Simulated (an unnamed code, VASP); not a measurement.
**One calculation of RbVF3, two programs**

```
CELL_PARAMETERS angstrom
4.18200 0.00000 0.00000
0.00000 4.18200 0.00000
0.00000 0.00000 4.18200
ATOMIC_POSITIONS crystal
Rb 0.00000 0.00000 0.00000
V 0.50000 0.50000 0.50000
F 0.50000 0.50000 0.00000
F 0.00000 0.50000 0.50000
F 0.50000 0.00000 0.50000
```

Alike in both runs: task single point; functional r2SCAN; k mesh 6 × 6 × 6; occupations fermi-dirac, width 0.1 eV; collinear spin; Hubbard terms V d U = 2.0 eV.

|  | VASP | unnamed code |
| --- | --- | --- |
| version | VASP 6.6.1 | unnamed code |
| potentials or method | VASP PAW PBE potentials, release 64 (Rb_sv, V_sv, F), cutoff 520 eV | plane waves, PAW |
| valence electrons in the cell | 43 | 43 |

```tsv
	VASP	unnamed code	unnamed code less VASP
net moment per atom (μB)	0.60	0.60	0.000
size of the moment on the site where the two differ most (μB)	2.73	2.29	-0.443
```

VASP's potentials were made for PBE, not for r2SCAN. Site moments also hang on the region over which each program counts them. The programs project onto different local orbitals, so the same U acts differently, and such runs can settle in different states. The unnamed code's warnings: stability check not made.
